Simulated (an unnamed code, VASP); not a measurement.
# Two plane-wave programs on Bi

```
CELL_PARAMETERS angstrom
4.53835 0.00000 0.02012
0.00000 4.58569 0.00000
-0.02996 0.00000 6.36632
ATOMIC_POSITIONS crystal
Bi 0.81311 0.25000 0.24998
Bi 0.68694 0.25000 0.75001
Bi 0.31306 0.75000 0.24999
Bi 0.18689 0.75000 0.75002
```

Alike in both runs: functional PBEsol; k mesh 7 × 7 × 5; occupations fermi-dirac, width 0.05 eV; no spin polarisation.

The unnamed code relaxed the structure, and its values are those at the end. VASP's run is a single point on that final structure, the one shown.

|  | VASP | unnamed code |
| --- | --- | --- |
| version | VASP 6.6.1 | unnamed code |
| potentials or method | VASP PAW PBE potentials, release 64 (Bi_d) | plane-wave PAW, scalar-relativistic |
| plane-wave cutoff (eV) | 500 | 420 |
| valence electrons in the cell | 60 | 60 |

```tsv
	VASP	unnamed code	unnamed code less VASP
pressure (GPa)	-0.1	0.0	+0.06
```

VASP's potentials were made for PBE, not for PBEsol.

Neither program's run includes spin-orbit coupling.

Time and hardware:

|  | unnamed code | VASP |
| --- | --- | --- |
| wall time | 175 s | not given |
| run on | 1 thread | 1 core |
| processor | Intel Xeon at 2.3 GHz | virtual AMD Turin |
| launch command | `dft run input.yaml --threads 1 --pin off --max-ram 2560MiB --backend cpu --events-out ev --progress --plain --runs-dir out` | `mpirun -np 1 vasp_std > vasp.out` |

Each time is that of a single run on a shared host, so it is rough. The unnamed code's time covers its whole relaxation, of 5 steps. The unnamed code was a development build. These times show the scale of the cost.
